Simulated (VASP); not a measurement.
Write the native input for VASP 6.6.1 that does the following.

```
Task                   : single point
Functional             : PBE
Potentials or basis    : VASP PAW PBE potentials, release 64 (Sc_sv, Al)
Cutoff                 : 500 eV
k mesh                 : 6 × 6 × 6
Occupations            : gaussian, width 0.1 eV
Spin                   : no spin polarisation
Dipole correction      : no
Further INCAR settings : ALGO = Normal; EDIFF = 1e-06; NBANDS = 14
```

The structure of ScAl lies in POSCAR:

```
ScAl
1.0
    0.0000000000      2.4260496300      2.4260496300
    2.4260496300      0.0000000000      2.4260496300
    2.4260496300      2.4260496300      0.0000000000
Sc Al
1 1
Direct
    0.0000000000      0.0000000000      0.0000000000
    0.5000000000      0.5000000000      0.5000000000
```

The cell was generated, and may not be a known phase.

The input as run:

INCAR

```
PREC = Accurate ; ENCUT = 500
EDIFF = 1E-6 ; ISMEAR = 0
SIGMA = 0.1 ; LREAL = F
LASPH = T ; NELM = 120
ALGO = Normal ; ISIF = 2
LWAVE = F ; LCHARG = F
GGA = PE ; NBANDS = 14
GGA_COMPAT = F
```

KPOINTS

```
Automatic mesh
0
Gamma
  6 6 6
```

Potentials or basis: VASP PAW PBE potentials, release 64 (Sc_sv, Al).

The run is started by

```sh
$ cat potpaw_PBE.64/Sc_sv/POTCAR potpaw_PBE.64/Al/POTCAR > POTCAR
$ mpirun -np 1 vasp_std > vasp.out
```

It gave:

```
Pressure               : 57.6 GPa
Band gap on the k mesh : zero (bands 7 and 8 overlap by 1.23 eV)
```

Caveat: the k points lie up to 0.37 Å⁻¹ apart, too coarse for converged energies and pressures of a metal.

Wall time 10 s on 1 thread of Intel(R) Xeon(R) Processor (Emerald Rapids), with other jobs on the host, peak memory 0.15 GiB.
